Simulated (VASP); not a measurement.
Write the native input for VASP 6.6.1 that does the following.

- Task: single point
- Functional: LDA
- Potentials or basis: VASP PAW LDA potentials, release 64 (O)
- Cutoff: 600 eV
- k mesh: 16 × 16 × 16
- Occupations: tetrahedron
- Spin: no spin polarisation
- Dipole correction: no
- Further INCAR settings: ALGO = Normal; EDIFF = 1e-06; NBANDS = 9

The structure of O lies in POSCAR:

```
O
1.0
    0.0000000000      1.5863868670      1.5863868670
    1.5863868670      0.0000000000      1.5863868670
    1.5863868670      1.5863868670      0.0000000000
O
1
Direct
    0.0000000000      0.0000000000      0.0000000000
```

One way to write it, as run:

INCAR

```
  PREC = Accurate
  ENCUT = 600
  EDIFF = 1E-6
  ISMEAR = -4
  SIGMA = 0.1
  LREAL = F
  LASPH = T
  NELM = 120
  ALGO = Normal
  ISIF = 2
  LWAVE = F
  LCHARG = F
  NBANDS = 9
  GGA_COMPAT = F
```

KPOINTS

```
Automatic mesh
0
Gamma
  16 16 16
```

Potentials or basis: VASP PAW LDA potentials, release 64 (O).

Run with:

```sh
$ cat potpaw_LDA.64/O/POTCAR > POTCAR
$ mpirun -np 1 vasp_std > vasp.out
```

Results of the run:

```
Pressure               : -15.4 GPa
Band gap on the k mesh : zero (bands 3 and 4 overlap by 3.42 eV)
```

Caveat: the cell stands under tension; tetrahedron occupations give inexact forces and stress in metals.

Wall time 3.9 s on 1 thread of Intel(R) Xeon(R) 6975P-C (Granite Rapids), with other jobs on the host, peak memory 0.11 GiB.
